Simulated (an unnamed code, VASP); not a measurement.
# One calculation of Ta, two programs

```
CELL_PARAMETERS angstrom
4.59528 0.00000 0.00000
-2.29764 3.97963 0.00000
0.00000 0.00000 4.83099
ATOMIC_POSITIONS crystal
Ta 0.00000 0.00000 0.25000
Ta 0.00000 0.00000 0.75000
Ta 0.33333 0.66667 0.75000
Ta 0.66667 0.33333 0.25000
```

Alike in both runs: functional r2SCAN; k mesh 12 × 12 × 10; occupations gaussian, width 0.1 eV; no spin polarisation.

The unnamed code relaxed the structure, and its values are those at the end. VASP's run is a single point on that final structure, the one shown.

|  | VASP | unnamed code |
| --- | --- | --- |
| version | VASP 6.6.1 | unnamed code |
| potentials or method | VASP PAW PBE potentials, release 64 (Ta_sv_GW) | scalar-relativistic, plane waves, PAW |
| plane-wave cutoff (eV) | 550 | 500 |
| valence electrons in the cell | 52 | 52 |

```tsv
	VASP	unnamed code	unnamed code less VASP
gap on the k mesh at the Fermi level (eV)	none	none	-
pressure (GPa)	-0.6	0.0	+0.62
```

VASP's potentials were made for PBE, not for r2SCAN. A gap of «none» marks a metal or a gap that the smearing closes. With one functional, cell and mesh, what is left measures potentials, basis and numerics.

Neither program's run includes spin-orbit coupling.
